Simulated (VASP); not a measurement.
# Zr3O (P6_322) in VASP: further runs

Zr3O is run at these levels: PBEsol; tasks: single point.

Program: VASP 6.6.1. These are calculated values, not measurements. Logs are shortened: lines on timing, memory, paths and dates and some standing lists are left out, and cuts for length are marked.

## (1) The cell of the first run

It takes space group P6_322 (No. 182, hexagonal). The conventional cell has a = 5.468 Å, b = 5.468 Å, c = 5.377 Å, α = 90.00°, β = 90.00°, γ = 120.00°. Within 3.0 Å of Zr (site symmetry 2) lie 2 O at 2.27 Å. Within 3.0 Å of O (site symmetry 32) lie 6 Zr at 2.27 Å.

## (2) Single point, PBEsol

Input file INCAR:

```
SYSTEM = Zr3O
PREC     = Accurate       ! precision mode
ENCUT    = 520            ! plane-wave cutoff, eV
EDIFF    = 1E-6           ! SCF threshold, eV
ISMEAR   = 0              ! smearing method
SIGMA    = 0.15           ! smearing width, eV
LREAL    = .FALSE.        ! projectors in reciprocal space
LASPH    = .TRUE.         ! aspherical terms in the spheres
NELM     = 100            ! most SCF steps
ALGO     = Normal         ! electronic algorithm
ISIF     = 2              ! what is computed and relaxed
LWAVE    = .FALSE.        ! write WAVECAR
LCHARG   = .FALSE.        ! write CHGCAR
GGA      = PS             ! functional
NBANDS   = 52             ! bands
```

Input file KPOINTS:

```
Automatic mesh
0
G
  9 9 8
  0 0 0
```

Input file POSCAR:

```
Zr3O
1.0
    5.4682318713      0.0000000000      0.0000000000
   -2.7341159356      4.7356277143      0.0000000000
    0.0000000000      0.0000000000      5.3769123990
Zr O
6 2
Direct
    0.3327567562      0.0000000000      0.0000000000
    0.3327567562      0.3327567562      0.5000000000
    0.0000000000      0.3327567562      0.0000000000
    0.6672432438      0.0000000000      0.5000000000
    0.6672432438      0.6672432438      0.0000000000
    0.0000000000      0.6672432438      0.5000000000
    0.3333333333      0.6666666667      0.2500000000
    0.6666666667      0.3333333333      0.7500000000
```

Potentials or basis: VASP PAW PBE potentials, release 64 (Zr_sv, O).

Launch:

```
cat potpaw_PBE.64/Zr_sv/POTCAR potpaw_PBE.64/O/POTCAR > POTCAR
mpirun -np 1 vasp_std > vasp.out
```

OUTCAR:

```text
SYSTEM = Zr3O
   PREC = Accurate
   ENCUT = 520
   EDIFF = 1E-6
   ISMEAR = 0
   LREAL = .FALSE.
   LASPH = .TRUE.
   NELM = 100
   ISIF = 2
   GGA = PS

 ion  position               nearest neighbor table
   1  0.333  0.000  0.000-   7 2.27   8 2.27   3 3.15   5 3.15   3 3.16   5 3.16   5 3.16   3 3.16
                             2 3.25   2 3.25   6 3.25   6 3.25   4 3.25   4 3.25
   2  0.333  0.333  0.500-   7 2.27   8 2.27   6 3.15   4 3.15   4 3.16   6 3.16   4 3.16   6 3.16
                             1 3.25   1 3.25   3 3.25   3 3.25   5 3.25   5 3.25
   3  0.000  0.333  0.000-   8 2.27   7 2.27   5 3.15   1 3.15   1 3.16   5 3.16   5 3.16   1 3.16
                             4 3.25   4 3.25   2 3.25   2 3.25   6 3.25   6 3.25
   4  0.667  0.000  0.500-   8 2.27   7 2.27   6 3.15   2 3.15   6 3.16   2 3.16   2 3.16   6 3.16
                             5 3.25   5 3.25   3 3.25   3 3.25   1 3.25   1 3.25
   5  0.667  0.667  0.000-   8 2.27   7 2.27   3 3.15   1 3.15   1 3.16   3 3.16   1 3.16   3 3.16
                             4 3.25   4 3.25   6 3.25   6 3.25   2 3.25   2 3.25
   6  0.000  0.667  0.500-   7 2.27   8 2.27   2 3.15   4 3.15   4 3.16   2 3.16   2 3.16   4 3.16
                             1 3.25   1 3.25   5 3.25   5 3.25   3 3.25   3 3.25
   7  0.333  0.667  0.250-   1 2.27   6 2.27   3 2.27   4 2.27   2 2.27   5 2.27
   8  0.667  0.333  0.750-   4 2.27   3 2.27   6 2.27   1 2.27   5 2.27   2 2.27

  LATTYP: Found a hexagonal cell.
 ALAT       =     5.4682318713
 C/A-ratio  =     0.9833000000

  Lattice vectors:

 A1 = (   5.4682318713,   0.0000000000,   0.0000000000)
 A2 = (  -2.7341159356,   4.7356277143,   0.0000000000)
 A3 = (   0.0000000000,   0.0000000000,   5.3769123990)

Analysis of symmetry for initial positions (statically):
=====================================================================
 Subroutine PRICEL returns:
 Original cell was already a primitive cell.

 Routine SETGRP: Setting up the symmetry group for a
 hexagonal supercell.

 Subroutine GETGRP returns: Found 12 space group operations
 (whereof  6 operations were pure point group operations)
 out of a pool of 24 trial point group operations.

The static configuration has the point symmetry D_3 .
 The point group associated with its full space group is D_6 .

Analysis of symmetry for dynamics (positions and initial velocities):
=====================================================================
 Subroutine PRICEL returns:
 Original cell was already a primitive cell.

 Routine SETGRP: Setting up the symmetry group for a
 hexagonal supercell.

 Subroutine GETGRP returns: Found 12 space group operations
 (whereof  6 operations were pure point group operations)
 out of a pool of 24 trial point group operations.

The dynamic configuration has the point symmetry D_3 .
 The point group associated with its full space group is D_6 .

 Subroutine INISYM returns: Found 12 space group operations
 (whereof  6 operations are pure point group operations),
 and found     1 'primitive' translations

----------------------------------------------------------------------------------------

                                     Primitive cell

  volume of cell :     139.2379

  direct lattice vectors                    reciprocal lattice vectors
     5.468231871  0.000000000  0.000000000     0.182874469  0.105582624  0.000000000
    -2.734115936  4.735627714  0.000000000     0.000000000  0.211165248  0.000000000
     0.000000000  0.000000000  5.376912399     0.000000000  0.000000000  0.185980341

  length of vectors
     5.468231871  5.468231871  5.376912399     0.211165248  0.211165248  0.185980341

  position of ions in fractional coordinates (direct lattice)
     0.332756756  0.000000000  0.000000000
     0.332756756  0.332756756  0.500000000
     0.000000000  0.332756756  0.000000000
     0.667243244  0.000000000  0.500000000
     0.667243244  0.667243244  0.000000000
     0.000000000  0.667243244  0.500000000
     0.333333333  0.666666667  0.250000000
     0.666666667  0.333333333  0.750000000

  ion indices of the primitive-cell ions
   primitive index   ion index
                 1           1
                 2           2
                 3           3
                 4           4
                 5           5
                 6           6
                 7           7
                 8           8

----------------------------------------------------------------------------------------

 KPOINTS: Automatic mesh

Automatic generation of k-mesh.
 Grid dimensions read from file:
 generate k-points for:    9    9    8

 Generating k-lattice:

  Cartesian coordinates                     Fractional coordinates (reciprocal lattice)
     0.020319385  0.011731403  0.000000000     0.111111111  0.000000000  0.000000000
     0.000000000  0.023462805  0.000000000     0.000000000  0.111111111  0.000000000
     0.000000000  0.000000000  0.023247543     0.000000000  0.000000000  0.125000000

  Length of vectors
     0.023462805  0.023462805  0.023247543

  Shift w.r.t. Gamma in fractional coordinates (k-lattice)
     0.000000000  0.000000000  0.000000000

 Subroutine IBZKPT returns following result:
 ===========================================

 Found     60 irreducible k-points:

 Following reciprocal coordinates:
            Coordinates               Weight
  0.000000  0.000000  0.000000      1.000000
  0.111111  0.000000  0.000000      6.000000
  0.222222  0.000000  0.000000      6.000000
  0.333333  0.000000  0.000000      6.000000
  0.444444  0.000000  0.000000      6.000000
  0.111111  0.111111  0.000000      6.000000
[... 16 lines left out ...]
  0.333333  0.222222  0.125000     24.000000
  0.333333  0.333333  0.125000      4.000000
 [... further k-points ...]
   k-points           NKPTS =     60   k-points in BZ     NKDIM =     60   number of bands    NBANDS=     52
   number of dos      NEDOS =    301   number of ions     NIONS =      8
   total plane-waves  NPLWV =  70560
   dimension x,y,z NGX =    42 NGY =   42 NGZ =   40
   dimension x,y,z NGXF=    84 NGYF=   84 NGZF=   80
   ions per type =               6   2
   NGX,Y,Z   is equivalent  to a cutoff of  12.77, 12.77, 12.37 a.u.
   NGXF,Y,Z  is equivalent  to a cutoff of  25.54, 25.54, 24.73 a.u.
 SYSTEM =  Zr3O
   PREC   = accura    normal or accurate (medium, high low for compatibility)
   ISTART =      0    job   : 0-new  1-cont  2-samecut
   ICHARG =      2    charge: 1-file 2-atom 10-const
   ISPIN  =      1    spin polarized calculation?
   LNONCOLLINEAR =      F non collinear calculations
   LSORBIT =      F    spin-orbit coupling
   LASPH  =      T    aspherical Exc in radial PAW
   ENCUT  =  520.0 eV  38.22 Ry    6.18 a.u.  10.17 10.17 10.00*2*pi/ulx,y,z
   NELM   =    100;   NELMIN=  2; NELMDL= -5     # of ELM steps
   EDIFF  = 0.1E-05   stopping-criterion for ELM
   LREAL  =      F    real-space projection
   EDIFFG = 0.1E-04   stopping-criterion for IOM
   NSW    =      0    number of steps for IOM
   IBRION =     -1    ionic relax: 0-MD 1-quasi-New 2-CG
   NFREE  =      0    steps in history (QN), initial steepest desc. (CG)
   ISIF   =      2    stress and relaxation
   ISYM   =      2    0-nonsym 1-usesym 2-fastsym
   POTIM  = 0.5000    time-step for ionic-motion
   TEBEG  =    0.0;   TEEND  =   0.0 temperature during run
   PSTRESS=    0.0 pullay stress
   NELECT =      84.0000    total number of electrons
   NUPDOWN=      -1.0000    fix difference up-down
   EMIN   =  10.00;   EMAX   =-10.00  energy-range for DOS
   EFERMI =   0.00;   METHOD = LEGACY
   ISMEAR =     0;   SIGMA  =   0.15  broadening in eV -4-tet -1-fermi 0-gaus
   EFERMI_NEDOS =   21; number of points for ismear=-14 and -15
   IALGO  =     38    algorithm
   IMIX   =      4    mixing-type and parameters
     AMIX     =   0.40;   BMIX     =  1.00
     AMIX_MAG =   1.60;   BMIX_MAG =  1.00
  volume/ion in A,a.u.               =      17.40       117.45
  Fermi-wavevector in a.u.,A,eV,Ry     =   1.383297  2.614052 26.034894  1.913511
  Thomas-Fermi vector in A             =   2.507908
   LORBIT       =      0    0 simple, 1 ext, 2 COOP (PROOUT), +10 PAW based schemes
   GGA     = PS    functional components
   LHFCALC =     F    Hartree Fock is set to
   AEXX    =    0.0000 exact exchange contribution
   IVDW    =     0    specifies the selected vdW correction
   LEPSILON=     F    determine dielectric tensor
   LRPA    =     F    only Hartree local field effects (RPA)
 non-spin polarized calculation
 Gauss-broadening in eV      SIGMA  =   0.15
  energy-cutoff  :      520.00
  volume of cell :      139.24
 maximum number of plane-waves:      3774
 NGX is ok and might be reduce to    42

 number of electron      83.9999976 magnetization

 Free energy of the ion-electron system (eV)
  ---------------------------------------------------
  ext. energy  EPLUGINS =         0.00000000
  ---------------------------------------------------
  free energy    TOTEN  =       -76.51212996 eV

  energy without entropy =      -76.45210466  energy(sigma->0) =      -76.48211731

 E-fermi :   9.7333     XC(G=0): -11.7817

 val. band max:        9.7330139014   @ k =   0.3333   0.1111   0.3750
 cond. band min:       9.7384283049   @ k =   0.2222   0.0000   0.2500
 fundamental gap:      0.0054144035
 Fermi energy:         9.7333319150

 k-point     1 :       0.0000    0.0000    0.0000
  band No.  band energies     occupation
      1     -38.9471      2.00000
      2     -38.8161      2.00000
      3     -38.7487      2.00000
      4     -38.7487      2.00000
      5     -38.7475      2.00000
      6     -38.7475      2.00000
[... 44 lines left out ...]
     51      12.1167      0.00000
     52      12.4516      0.00000

 k-point     2 :       0.1111    0.0000    0.0000
  band No.  band energies     occupation
      1     -38.9413      2.00000
      2     -38.8126      2.00000
      3     -38.7600      2.00000
      4     -38.7580      2.00000
      5     -38.7423      2.00000
      6     -38.7417      2.00000
[... 44 lines left out ...]
     51      12.1380      0.00000
     52      12.5126      0.00000
[... 1153 lines left out ...]
     51      12.6774      0.00000
     52      12.9668      0.00000

 k-point    24 :       0.3333    0.3333    0.1250
  band No.  band energies     occupation
      1     -38.8297      2.00000
      2     -38.8283      2.00000
      3     -38.8250      2.00000
      4     -38.7598      2.00000
      5     -38.7584      2.00000
      6     -38.7572      2.00000
[... 44 lines left out ...]
     51      13.0002      0.00000
     52      13.2245      0.00000

 [... further k-points ...]
[... 5 lines left out ...]
  --------------------------------------------------------------------------------------
  -------------------------------------------------------------------------------------
  Total        1.7805055      1.7805055     -4.8802921      0.0000000      0.0000000      0.0000000
  in kB       20.4878537     20.4878537    -56.1563616      0.0000000      0.0000000      0.0000000
  external PRESSURE =      -5.0602181 kB  Pullay stress =       0.0000000 kB

 VOLUME and BASIS-vectors are now :
 -----------------------------------------------------------------------------
  energy-cutoff  :      520.00
  volume of cell :      139.24
      direct lattice vectors                 reciprocal lattice vectors
     5.468231871  0.000000000  0.000000000     0.182874469  0.105582624  0.000000000
    -2.734115936  4.735627714  0.000000000     0.000000000  0.211165248  0.000000000
     0.000000000  0.000000000  5.376912399     0.000000000  0.000000000  0.185980341

 POSITION                                       TOTAL-FORCE (eV/Angst)
 -----------------------------------------------------------------------------------
      1.81959      0.00000      0.00000         0.519763     -0.000000     -0.000000
      0.90980      1.57581      2.68846         0.259882      0.450128     -0.000000
     -0.90980      1.57581      0.00000        -0.259882      0.450128      0.000000
      3.64864      0.00000      2.68846        -0.519763     -0.000000     -0.000000
      1.82432      3.15982      0.00000        -0.259882     -0.450128      0.000000
     -1.82432      3.15982      2.68846         0.259882     -0.450128     -0.000000
     -0.00000      3.15709      1.34423         0.000000     -0.000000     -0.000000
      2.73412      1.57854      4.03268         0.000000     -0.000000      0.000000
 -----------------------------------------------------------------------------------
    total drift:                                0.000001     -0.000001      0.000000

  FREE ENERGIE OF THE ION-ELECTRON SYSTEM (eV)
  ---------------------------------------------------
  free  energy   TOTEN  =       -76.5121299632 eV

  energy  without entropy=      -76.4521046609  energy(sigma->0) =      -76.48211731
```

It took 3.1 min on 1 thread of Intel Xeon 6975P-C (Granite Rapids), shared host; peak memory 0.46 GiB.

What came out:

```
Free energy            : -76.5121 eV
Pressure               : -0.5 GPa
Largest force          : 0.520 eV/Å
Band gap on the k mesh : zero (bands 42 and 43 overlap by 0.35 eV)
```

Forces on the atoms (eV/Å):
```
Zr   0.520  0.000  0.000
Zr   0.260  0.450  0.000
Zr  -0.260  0.450  0.000
Zr  -0.520  0.000  0.000
Zr  -0.260 -0.450  0.000
Zr   0.260 -0.450  0.000
O    0.000  0.000  0.000
O    0.000  0.000  0.000
```

Caveat: the stress differs along the axes, from -6 to 2 GPa; the PAW data sets were made with another functional, which shifts forces and pressure a little.

(Part 1 of 2 ends here.)
